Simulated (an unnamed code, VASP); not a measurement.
## InSe2 in VASP and in the unnamed code

The input INCAR:

```
PREC = Accurate ; ENCUT = 500
EDIFF = 1E-6 ; ISMEAR = 0
SIGMA = 0.15 ; LREAL = False
LASPH = True ; NELM = 120
ALGO = Normal ; ISIF = 2
LWAVE = False ; LCHARG = True
GGA = PE ; LELF = True
LVHAR = True ; NBANDS = 34
GGA_COMPAT = False
```

KPOINTS

```
regular mesh
0
Gamma
  12 12 6
```

POSCAR

```
InSe2
1.0
    3.6676436191      0.0000000000      0.0000000000
    0.0000000000      3.6676436191      0.0000000000
    0.0000000000      0.0000000000      9.1822467795
In Se
2 4
Direct
    0.0000000000      0.5000000000      0.7035891433
    0.5000000000      0.0000000000      0.2964108567
    0.0000000000      0.5000000000      0.3657763741
    0.5000000000      0.0000000000      0.6342236259
    0.0000000000      0.0000000000      0.0000000000
    0.5000000000      0.5000000000      0.0000000000
```

Input for the unnamed code:

```yaml
crystal:
  lattice:
    - [3.6676436191, 0.0, 0.0]
    - [0.0, 3.6676436191, 0.0]
    - [0.0, 0.0, 9.1822467795]
  atoms:
    - { symbol: In, position: [0.0, 0.5, 0.7035891433] }
    - { symbol: In, position: [0.5, 0.0, 0.2964108567] }
    - { symbol: Se, position: [0.0, 0.5, 0.3657763741] }
    - { symbol: Se, position: [0.5, 0.0, 0.6342236259] }
    - { symbol: Se, position: [0.0, 0.0, 0.0] }
    - { symbol: Se, position: [0.5, 0.5, 0.0] }
basis:
  ecutwfc: 420
kpoints:
  mp_grid: { grid: [12, 12, 6] }
hamiltonian:
  xc: pbe
  pseudopotentials: { kind: paw, paw: { folder: soft_1 } }
scf:
  occupations: { method: gaussian, width: 0.15 }
output:
  forces: true
  stress: true
  eigenvalues: true
```

Alike in both runs: task single point; functional PBE; k mesh 12 × 12 × 6; occupations gaussian, width 0.15 eV; no spin polarisation.

|  | VASP | unnamed code |
| --- | --- | --- |
| version | VASP 6.6.1 | unnamed code |
| potentials or method | VASP PAW PBE potentials, release 64 (In_d, Se) | scalar-relativistic, plane waves, PAW |
| plane-wave cutoff (eV) | 500 | 420 |
| valence electrons in the cell | 50 | 90 |

|  | VASP | unnamed code | unnamed code less VASP |
| --- | --- | --- | --- |
| gap on the k mesh at the Fermi level (eV) | none | none | - |
| pressure (GPa) | 14.8 | 14.7 | -0.11 |
| traceless stress, the component that is largest in VASP (GPa) | -7.37 | -7.30 | +0.069 |
| rms of the force components (eV/Å) | 0.193 | 0.193 | -0.0006 |

Atom by atom the forces differ by 0.001 eV/Å (rms over components). A gap of «none» marks a metal or a gap that the smearing closes. VASP's potentials hold 50 valence electrons a cell and the unnamed code's 90, so a difference there can come from the potentials and not from the codes.

Run times:

|  | VASP | unnamed code |
| --- | --- | --- |
| wall time | not given | 7 s |
| run on | 1 core | 4 threads |
| processor | virtual AMD Turin | Intel Xeon 6975P-C (Granite Rapids) |
| launch command | `mpirun -np 1 vasp_std > vasp.out` | `dft run input.yaml --threads 4 --pin off --max-ram 8192MiB --backend cpu --events-out ev --progress --plain --runs-dir out` |

Each run was timed once on a shared host, so it is rough. A run may also have computed things that aren't shown. The unnamed code was a development build. These times show the scale of the cost.
